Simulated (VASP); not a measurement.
# InP (I-4m2) in VASP: a series of runs, part 2 of 2

VASP 6.6.1.

## Step 3: Single point, r2SCAN, non-collinear spin, zero start, spin-orbit coupling (epitaxial xy strain -3.0%)

File POSCAR:

```
InP
1.0
    0.0000000000      2.8651740058      3.0470081180
    2.8651740058      0.0000000000      3.0470081180
    2.8651740058      2.8651740058      0.0000000000
In P
1 1
Direct
    0.0000000000      0.0000000000      0.0000000000
    0.2500000000      0.2500000000      0.2500000000
```

File INCAR.step1:

```
SYSTEM = InP
PREC = Accurate
ENCUT = 520
ISMEAR = -1
SIGMA = 0.02
LREAL = .False.
LASPH = .True.
NELM = 150
MAGMOM = 0 0 0 0 0 0
LSORBIT = .True.
GGA_COMPAT = .False.
NBANDS = 30
GGA = PE
ALGO = Normal
EDIFF = 1E-4
LWAVE = .True.
LCHARG = .False.
```

File INCAR.step2:

```
SYSTEM = InP
PREC = Accurate
ENCUT = 520
EDIFF = 1E-6
ISMEAR = -1
SIGMA = 0.02
LREAL = .False.
LASPH = .True.
NELM = 150
ALGO = Normal
ISIF = 2
LWAVE = .False.
LCHARG = .True.
MAGMOM = 0 0 0 0 0 0
LORBIT = 11
LSORBIT = .True.
GGA_COMPAT = .False.
LORBMOM = .True.
METAGGA = R2SCAN
LMIXTAU = .True.
LVHAR = .True.
NBANDS = 30
ISTART = 1
```

File KPOINTS:

```
Automatic mesh
0
Gamma
  8 8 8
  0 0 0
```

Potentials or basis: VASP PAW PBE potentials, release 64 (In_d, P).

Run with:

```
$ cat potpaw_PBE.64/In_d/POTCAR potpaw_PBE.64/P/POTCAR > POTCAR
$ cp INCAR.step1 INCAR
$ mpirun -np 1 vasp_ncl > vasp.out
$ cp INCAR.step2 INCAR
$ mpirun -np 1 vasp_ncl > vasp.out
```

OUTCAR:

```text
SYSTEM = InP
   PREC = Accurate
   ENCUT = 520
   EDIFF = 1E-6
   ISMEAR = -1
   LREAL = .False.
   LASPH = .True.
   NELM = 150
   ISIF = 2
   LORBIT = 11
   LSORBIT = .True.
   METAGGA = R2SCAN
   ISTART = 1

 ion  position               nearest neighbor table
   1  0.000  0.000  0.000-   2 2.53   2 2.53   2 2.53   2 2.53
   2  0.250  0.250  0.250-   1 2.53   1 2.53   1 2.53   1 2.53

  LATTYP: Found a body centered tetragonal cell.
 ALAT       =     4.0519679376
 C/A-ratio  =     1.5039645747

  Lattice vectors:

 A1 = (  -2.8651740058,   0.0000000000,   3.0470081180)
 A2 = (   2.8651740058,   0.0000000000,   3.0470081180)
 A3 = (   0.0000000000,   2.8651740058,  -3.0470081180)

Analysis of symmetry for initial positions (statically):
=====================================================================
 Subroutine PRICEL returns:
 Original cell was already a primitive cell.

 Routine SETGRP: Setting up the symmetry group for a
 body centered tetragonal supercell.

 Subroutine GETGRP returns: Found  8 space group operations
 (whereof  8 operations were pure point group operations)
 out of a pool of 16 trial point group operations.

[... 1052 lines left out ...]
     0.0000000     0.0000000     0.0000000     0.0000000     0.0000000     0.0000000     0.0000000
     0.0000000     0.0000000     0.0000000     0.0000000     0.0000000     0.0000000     0.0000000
     0.0000000     0.0000000     0.0000000     0.0000000     0.0000000     0.0000000     0.0000000
     0.0000000     0.0000000     0.0000000     0.0000000     0.0000000     0.0000000     0.0000000
     0.0000000     0.0000000     0.0000000     0.0000000     0.0000000     0.0000000     0.0000000

 Ion:    2  E_soc:     -0.0010332
 l=   1
     0.0000000    -0.0001696    -0.0001774
    -0.0001696     0.0000000    -0.0001696
    -0.0001774    -0.0001696     0.0000000
 l=   2
     0.0000000     0.0000000     0.0000000     0.0000000     0.0000000
     0.0000000     0.0000000     0.0000000     0.0000000     0.0000000
     0.0000000     0.0000000     0.0000000     0.0000000     0.0000000
     0.0000000     0.0000000     0.0000000     0.0000000     0.0000000
     0.0000000     0.0000000     0.0000000     0.0000000     0.0000000
 l=   3
     0.0000000     0.0000000     0.0000000     0.0000000     0.0000000     0.0000000     0.0000000
     0.0000000     0.0000000     0.0000000     0.0000000     0.0000000     0.0000000     0.0000000
     0.0000000     0.0000000     0.0000000     0.0000000     0.0000000     0.0000000     0.0000000
     0.0000000     0.0000000     0.0000000     0.0000000     0.0000000     0.0000000     0.0000000
     0.0000000     0.0000000     0.0000000     0.0000000     0.0000000     0.0000000     0.0000000
     0.0000000     0.0000000     0.0000000     0.0000000     0.0000000     0.0000000     0.0000000
     0.0000000     0.0000000     0.0000000     0.0000000     0.0000000     0.0000000     0.0000000

 total charge

# of ion       s       p       d       tot
------------------------------------------
    1        0.818   0.809   9.905  11.531
    2        1.017   1.521   0.000   2.538
--------------------------------------------------
tot          1.835   2.330   9.905  14.069

 magnetization (x)

# of ion       s       p       d       tot
------------------------------------------
    1       -0.000   0.000   0.000   0.000
    2        0.000   0.000   0.000   0.000
--------------------------------------------------
tot         -0.000   0.000   0.000   0.000

 magnetization (y)

# of ion       s       p       d       tot
------------------------------------------
    1        0.000  -0.000  -0.000  -0.000
    2        0.000  -0.000   0.000  -0.000
--------------------------------------------------
tot          0.000  -0.000  -0.000  -0.000

 magnetization (z)

# of ion       s       p       d       tot
------------------------------------------
    1        0.000   0.000  -0.000  -0.000
    2        0.000   0.000   0.000   0.000
--------------------------------------------------
tot          0.000   0.000  -0.000   0.000
```

OUTCAR.step1:

```text
SYSTEM = InP
   PREC = Accurate
   ENCUT = 520
   ISMEAR = -1
   LREAL = .False.
   LASPH = .True.
[... 1077 lines left out ...]
     0.0000000     0.0000000     0.0000000     0.0000000     0.0000000     0.0000000     0.0000000
     0.0000000     0.0000000     0.0000000     0.0000000     0.0000000     0.0000000     0.0000000
     0.0000000     0.0000000     0.0000000     0.0000000     0.0000000     0.0000000     0.0000000
     0.0000000     0.0000000     0.0000000     0.0000000     0.0000000     0.0000000     0.0000000
     0.0000000     0.0000000     0.0000000     0.0000000     0.0000000     0.0000000     0.0000000
     0.0000000     0.0000000     0.0000000     0.0000000     0.0000000     0.0000000     0.0000000

=======================================================================

 ========================================================
```

Run time: 18 min. Hardware: 1 thread of Intel Xeon Platinum 8488C (Sapphire Rapids), shared host; peak memory 0.48 GiB.

Results:

```
Free energy                                           : -32.3035 eV
Pressure                                              : 1.9 GPa
Net moment                                            : 0.00 μB per cell
Valence electrons inside the program's atomic spheres : In 11.53; P 2.54
```

Moments on the atoms (μB; x, y, z):
```
In  0.00 0.00 0.00
P   0.00 0.00 0.00
```

Caveat: the cell differs from its parent crystal (epitaxial xy strain -3.0%); the PAW data sets were made with another functional, which shifts forces and pressure a little.
